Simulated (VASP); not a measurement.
# GdO (F-43m) in VASP: single point with PBE

Aim: the single point of GdO with PBE.

Everything below comes from runs of VASP 6.6.1. Logs are shortened: lines on timing, memory, paths and dates and some standing lists are left out, and cuts for length are marked.

**1. The cell of the first run**

It takes space group F-43m (No. 216, cubic). The conventional cell has a = 5.387 Å, b = 5.387 Å, c = 5.387 Å, α = 90.00°, β = 90.00°, γ = 90.00°. Gd (site symmetry -43m) has 4 O at 2.33 Å within 3.1 Å. O (site symmetry -43m) has 4 Gd at 2.33 Å within 3.1 Å.

**2. Single point, PBE, collinear spin, antiferromagnetic start**

INCAR reads:

```
  PREC = Accurate
  ENCUT = 600
  EDIFF = 1E-6
  ISMEAR = 0
  SIGMA = 0.05
  LREAL = F
  LASPH = T
  NELM = 200
  ALGO = Normal
  ISIF = 2
  LWAVE = F
  LCHARG = F
  ISPIN = 2
  MAGMOM = 7 -7 0 0
  LORBIT = 11
  LMAXMIX = 6
  GGA = PE
  NBANDS = 36
  GGA_COMPAT = F
```

KPOINTS reads:

```
Automatic mesh
0
Gamma
  12 12 6
```

POSCAR reads:

```
GdO
1.0
    0.0000000000      2.6934729975      2.6934729975
    2.6934729975      0.0000000000      2.6934729975
    5.3869459950      5.3869459950      0.0000000000
Gd O
2 2
Direct
    0.0000000000      0.0000000000      0.0000000000
    0.0000000000      0.0000000000      0.5000000000
    0.2500000000      0.2500000000      0.1250000000
    0.2500000000      0.2500000000      0.6250000000
```

Potentials or basis: VASP PAW PBE potentials, release 64 (Gd, O).

Run with:

```console
cat potpaw_PBE.64/Gd/POTCAR potpaw_PBE.64/O/POTCAR > POTCAR
mpirun -np 1 vasp_std > vasp.out
```

OUTCAR:

```text
PREC = Accurate
   ENCUT = 600
   EDIFF = 1E-6
   ISMEAR = 0
   LREAL = F
   LASPH = T
   NELM = 200
   ISIF = 2
   ISPIN = 2
   LORBIT = 11
   GGA = PE

 ion  position               nearest neighbor table
   1  0.000  0.000  0.000-   3 2.33   4 2.33   3 2.33   3 2.33
   2  0.000  0.000  0.500-   4 2.33   3 2.33   4 2.33   4 2.33
   3  0.250  0.250  0.125-   1 2.33   1 2.33   1 2.33   2 2.33
   4  0.250  0.250  0.625-   2 2.33   2 2.33   1 2.33   2 2.33

  LATTYP: Found a trigonal (rhomboedric) cell.
 ALAT       =     6.5976344798
 COS(alpha) =     0.8333333333

  Lattice vectors:

 A1 = (   5.3869459950,   2.6934729975,  -2.6934729975)
 A2 = (   2.6934729975,   2.6934729975,  -5.3869459950)
 A3 = (   2.6934729975,   5.3869459950,  -2.6934729975)

Analysis of symmetry for initial positions (statically):
=====================================================================
 Subroutine PRICEL returns following result:

  LATTYP: Found a face centered cubic cell.
 ALAT       =     5.3869459950
[... 12 lines left out ...]
 Subroutine GETGRP returns: Found  6 space group operations
 (whereof  6 operations were pure point group operations)
 out of a pool of 12 trial point group operations.

The static configuration has the point symmetry C_3v.

Analysis of symmetry for dynamics (positions and initial velocities):
=====================================================================
 Subroutine PRICEL returns following result:

  LATTYP: Found a face centered cubic cell.
 ALAT       =     5.3869459950
[... 12 lines left out ...]
 Subroutine GETGRP returns: Found  6 space group operations
 (whereof  6 operations were pure point group operations)
 out of a pool of 12 trial point group operations.

The dynamic configuration has the point symmetry C_3v.

Analysis of structural, dynamic, and magnetic symmetry:
=====================================================================
 Subroutine PRICEL returns following result:

  LATTYP: Found a face centered cubic cell.
 ALAT       =     5.3869459950
[... 12 lines left out ...]
 Subroutine GETGRP returns: Found  6 space group operations
 (whereof  6 operations were pure point group operations)
 out of a pool of 12 trial point group operations.

The overall configuration has the point symmetry C_3v.

 Subroutine INISYM returns: Found  6 space group operations
 (whereof  6 operations are pure point group operations),
 and found     2 'primitive' translations
[... 141 lines left out ...]
   AEXX    =    0.0000 exact exchange contribution
   IVDW    =     0    specifies the selected vdW correction
   LEPSILON=     F    determine dielectric tensor
   LRPA    =     F    only Hartree local field effects (RPA)
 spin polarized calculation
 Gauss-broadening in eV      SIGMA  =   0.05
  energy-cutoff  :      600.00
  volume of cell :       78.16
 maximum number of plane-waves:      2646
   NGX = 15   NGY = 15   NGZ = 31

 number of electron      48.0000000 magnetization       0.0000000

 number of electron      48.0000000 magnetization      -0.0000000

 Free energy of the ion-electron system (eV)
  ---------------------------------------------------
  ext. energy  EPLUGINS =         0.00000000
  ---------------------------------------------------
  free energy    TOTEN  =       -44.21883584 eV

  energy without entropy =      -44.21864536  energy(sigma->0) =      -44.21874060

 E-fermi :   4.0170     XC(G=0): -10.1051

 val. band max:        3.9598875980   @ k =  -0.1667  -0.3333   0.1667
 cond. band min:       4.1055703213   @ k =  -0.0833  -0.0833   0.3333
 fundamental gap:      0.1456827233
 Fermi energy:         4.0169716321

 spin component 1

 k-point     1 :       0.0000    0.0000    0.0000
  band No.  band energies     occupation
      1     -41.2941      1.00000
      2     -38.1793      1.00000
      3     -19.1606      1.00000
      4     -18.6433      1.00000
      5     -18.6433      1.00000
      6     -17.0206      1.00000
[... 925 lines left out ...]
     35       7.0402      0.00000
     36       8.2309      0.00000

 [... further k-points ...]

 spin component 2

 k-point     1 :       0.0000    0.0000    0.0000
  band No.  band energies     occupation
      1     -41.2941      1.00000
      2     -38.1793      1.00000
      3     -19.1606      1.00000
      4     -18.6433      1.00000
      5     -18.6433      1.00000
      6     -17.0206      1.00000
[... 925 lines left out ...]
     35       7.0402      0.00000
     36       8.2297      0.00000

 [... further k-points ...]

------------------------ aborting loop because EDIFF is reached ----------------------------------------

  FORCE on cell =-STRESS in cart. coord.  units (eV):
  Direction    XX          YY          ZZ          XY          YZ          ZX
  --------------------------------------------------------------------------------------
  -------------------------------------------------------------------------------------
  Total       -0.0927882     -0.0927882     -0.0927882      0.0574241     -0.0574241     -0.0574241
  in kB       -1.9019776     -1.9019776     -1.9019776      1.1770825     -1.1770825     -1.1770825
  external PRESSURE =      -1.9019776 kB  Pullay stress =       0.0000000 kB

 VOLUME and BASIS-vectors are now :
 -----------------------------------------------------------------------------
  energy-cutoff  :      600.00
  volume of cell :       78.16
      direct lattice vectors                 reciprocal lattice vectors
     0.000000000  2.693472997  2.693472997    -0.185633938  0.185633938  0.185633938
     2.693472997  0.000000000  2.693472997     0.185633938 -0.185633938  0.185633938
     5.386945995  5.386945995  0.000000000     0.092816969  0.092816969 -0.092816969

 POSITION                                       TOTAL-FORCE (eV/Angst)
 -----------------------------------------------------------------------------------
      0.00000      0.00000      0.00000         0.018238      0.018238     -0.018238
      2.69347      2.69347      0.00000         0.018238      0.018238     -0.018238
      1.34674      1.34674      1.34674        -0.018238     -0.018238      0.018238
      4.04021      4.04021      1.34674        -0.018238     -0.018238      0.018238
 -----------------------------------------------------------------------------------
    total drift:                                0.000033      0.000033     -0.000019

  FREE ENERGIE OF THE ION-ELECTRON SYSTEM (eV)
  ---------------------------------------------------
  free  energy   TOTEN  =       -44.2188358450 eV

  energy  without entropy=      -44.2186453604  energy(sigma->0) =      -44.21874060

 total charge

# of ion       s       p       d       f       tot
--------------------------------------------------
    1        2.032   5.636   0.465   7.088  15.221
    2        2.032   5.636   0.465   7.088  15.221
    3        1.564   3.435   0.000   0.000   4.999
    4        1.564   3.435   0.000   0.000   4.999
--------------------------------------------------
tot          7.192  18.142   0.930  14.176  40.440

 magnetization (x)

# of ion       s       p       d       f       tot
--------------------------------------------------
    1       -0.003  -0.065   0.107   6.728   6.768
    2        0.003   0.065  -0.107  -6.728  -6.768
    3        0.001  -0.009   0.000   0.000  -0.009
    4       -0.001   0.009   0.000   0.000   0.009
--------------------------------------------------
tot          0.000   0.000   0.000  -0.000  -0.000
```

OSZICAR:

```text
N       E                     dE             d eps       ncg     rms          rms(c)
DAV:   1     0.427791856088E+03    0.42779E+03   -0.18050E+04 20420   0.756E+03
DAV:   2     0.861037518194E+02   -0.34169E+03   -0.28272E+03 20200   0.617E+02
DAV:   3    -0.285466515083E+02   -0.11465E+03   -0.10718E+03 22452   0.278E+02
DAV:   4    -0.423959747724E+02   -0.13849E+02   -0.13531E+02 25940   0.896E+01
[... 30 lines left out ...]
DAV:  35    -0.442188418527E+02   -0.31211E-05   -0.21227E-06 11024   0.484E-02    0.196E+00
DAV:  36    -0.442188402325E+02    0.16202E-05   -0.73425E-07 10896   0.586E-02    0.175E+00
DAV:  37    -0.442188355286E+02    0.47039E-05   -0.18871E-05 25412   0.624E-02    0.123E+00
DAV:  38    -0.442188358450E+02   -0.31638E-06   -0.50756E-06 18920   0.146E-01
   1 F= -.44218836E+02 E0= -.44218741E+02  d E =-.190485E-03  mag=    -0.0000
```

Run time: 37 min. Hardware: 1 thread of Oxide Virtual Turin-like, shared host; peak memory 0.62 GiB.

Results:

```yaml
Free_energy: -44.2188 eV
Pressure: -0.2 GPa
Band_gap_on_the_k_mesh: zero (filled and empty bands touch)
Net_moment: 0.00 μB per cell
Site_moments: Gd +6.77, -6.77; O -0.01, +0.01 μB
Valence_electrons_inside_the_program's_atomic_spheres: Gd 15.22; O 5.00
```

Stress tensor (GPa, compression positive):
```
-0.19  0.12 -0.12
 0.12 -0.19 -0.12
-0.12 -0.12 -0.19
```

Levels at points of the mesh, in eV from the Fermi level:
Spin up:
| k point | band 21 | band 22 | band 23 | band 24 | band 25 | band 26 | band 27 | band 28 |
| --- | --- | --- | --- | --- | --- | --- | --- | --- |
| (0.00, 0.00, 0.00) | -4.43 | -4.40 | -4.40 | -1.67 | 0.32 | 0.55 | 0.66 | 0.66 |
| (0.50, 0.00, 0.00) | -4.29 | -4.11 | -4.09 | -0.40 | 0.38 | 0.55 | 0.60 | 0.70 |
| (0.00, 0.00, 0.50) | -4.41 | -4.41 | -4.41 | -0.38 | -0.06 | 0.53 | 0.65 | 0.65 |
| (0.50, 0.00, 0.50) | -4.28 | -4.24 | -4.16 | -0.38 | 0.42 | 0.55 | 0.61 | 0.71 |
Spin down:
```
           k point  band 21  band 22  band 23  band 24  band 25  band 26  band 27  band 28
(0.00, 0.00, 0.00)    -4.43    -4.40    -4.40    -1.67     0.32     0.55     0.66     0.66
(0.50, 0.00, 0.00)    -4.29    -4.11    -4.09    -0.40     0.38     0.55     0.60     0.70
(0.00, 0.00, 0.50)    -4.41    -4.41    -4.41    -0.38    -0.06     0.53     0.65     0.65
(0.50, 0.00, 0.50)    -4.28    -4.24    -4.16    -0.38     0.42     0.55     0.61     0.71
```

Caveat: spin-orbit coupling is left out, which moves the levels of the heavy elements; semilocal functionals describe open f shells poorly, which spoils levels, moments and volumes. The state reached can hang on the start; a lower one may exist.

The gap in the log of VASP goes by the Fermi energy; the results here count the filled bands.